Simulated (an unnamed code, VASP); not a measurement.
## HfN in VASP and in the unnamed code

The input POSCAR:

```
HfN
1.0
    3.1593699056      0.0000000000      0.0000000000
   -1.5796849528      2.7360945982      0.0000000000
    0.0000000000      0.0000000000      5.4508227252
Hf N
2 2
Direct
    0.6666666667      0.3333333333      0.7500000000
    0.3333333333      0.6666666667      0.2500000000
    0.0000000000      0.0000000000      0.0000000000
    0.0000000000      0.0000000000      0.5000000000
```

The input INCAR.step1:

```
SYSTEM = HfN
ALGO = Normal ; EDIFF = 1E-4
ENCUT = 520 ; GGA = PE
ISMEAR = 0 ; LASPH = .TRUE.
LCHARG = .FALSE. ; LREAL = .FALSE.
LWAVE = .TRUE. ; NBANDS = 23
NELM = 80 ; PREC = Accurate
SIGMA = 0.1
```

Contents of INCAR.step2:

```
SYSTEM = HfN
ALGO = Normal ; EDIFF = 1E-7
ENCUT = 520 ; ISIF = 2
ISMEAR = 0 ; ISTART = 1
LASPH = .TRUE. ; LCHARG = .FALSE.
LMIXTAU = .TRUE. ; LREAL = .FALSE.
LWAVE = .FALSE. ; METAGGA = R2SCAN
NBANDS = 23 ; NELM = 80
PREC = Accurate ; SIGMA = 0.1
```

Contents of KPOINTS:

```
k-points
0
G
  18 18 8
  0 0 0
```

Input for the unnamed code:

```yaml
crystal:
  lattice:
    - [3.1593699056, 0.0, 0.0]
    - [-1.5796849528, 2.7360945982, 0.0]
    - [0.0, 0.0, 5.4508227252]
  atoms:
    - { symbol: Hf, position: [0.6666666667, 0.3333333333, 0.75] }
    - { symbol: Hf, position: [0.3333333333, 0.6666666667, 0.25] }
    - { symbol: "N", position: [0.0, 0.0, 0.0] }
    - { symbol: "N", position: [0.0, 0.0, 0.5] }
basis:
  ecutwfc: 500
kpoints:
  mp_grid: { grid: [18, 18, 8] }
  band_path:
    path:
      - [[0.0, 0.0, 0.0], [0.5, 0.0, 0.0], [0.33333333, 0.33333333, 0.0], [0.0, 0.0, 0.0], [0.0, 0.0, 0.5], [0.5, 0.0, 0.5], [0.33333333, 0.33333333, 0.5], [0.0, 0.0, 0.5]]
      - [[0.5, 0.0, 0.5], [0.5, 0.0, 0.0]]
      - [[0.33333333, 0.33333333, 0.5], [0.33333333, 0.33333333, 0.0]]
    npoints: 14
hamiltonian:
  xc: r2scan
scf:
  occupations: { method: gaussian, width: 0.1 }
  n_extra_bands: 10
output:
  forces: true
  stress: true
  eigenvalues: true
  populations: true
  dos: { projected: true, de: 0.02, nscf_kmesh: { grid: [27, 27, 12] } }
  bader: true
  write_density: true
  write_potential: true
  elf: true
  volumetric_format: npy
```

Alike in both runs: task single point; functional r2SCAN; k mesh 18 × 18 × 8; occupations gaussian, width 0.1 eV; no spin polarisation.

|  | VASP | unnamed code |
| --- | --- | --- |
| version | VASP 6.6.1 | unnamed code |
| potentials or method | VASP PAW PBE potentials, release 64 (Hf_pv, N) | scalar-relativistic, plane waves, PAW |
| plane-wave cutoff (eV) | 520 | 500 |
| valence electrons in the cell | 30 | 62 |

|  | VASP | unnamed code | unnamed code less VASP |
| --- | --- | --- | --- |
| gap on the k mesh at the Fermi level (eV) | none | none | - |
| pressure (GPa) | -6.4 | -3.9 | +2.53 |
| traceless stress, the component that is largest in VASP (GPa) | 0.11 | 0.01 | -0.097 |

VASP's potentials were made for PBE, not for r2SCAN. A gap of «none» marks a metal or a gap that the smearing closes. VASP's potentials hold 30 valence electrons a cell and the unnamed code's 62, so a difference there can come from the potentials and not from the codes.

Spin-orbit coupling is off throughout.

Cost of the runs:

|  | VASP | unnamed code |
| --- | --- | --- |
| wall time | not given | 111 s |
| run on | 1 core | 1 thread |
| processor | virtual AMD Turin | Arm Neoverse V2 |
| launch command | `mpirun -np 1 vasp_std > vasp.out` | `dft run input.yaml --threads 1 --pin off --max-ram 2560MiB --backend cpu --events-out ev --progress --plain --runs-dir out` |

Each run was timed once on a shared host, so it is rough. A run may also have computed things that aren't shown. The unnamed code was a development build.
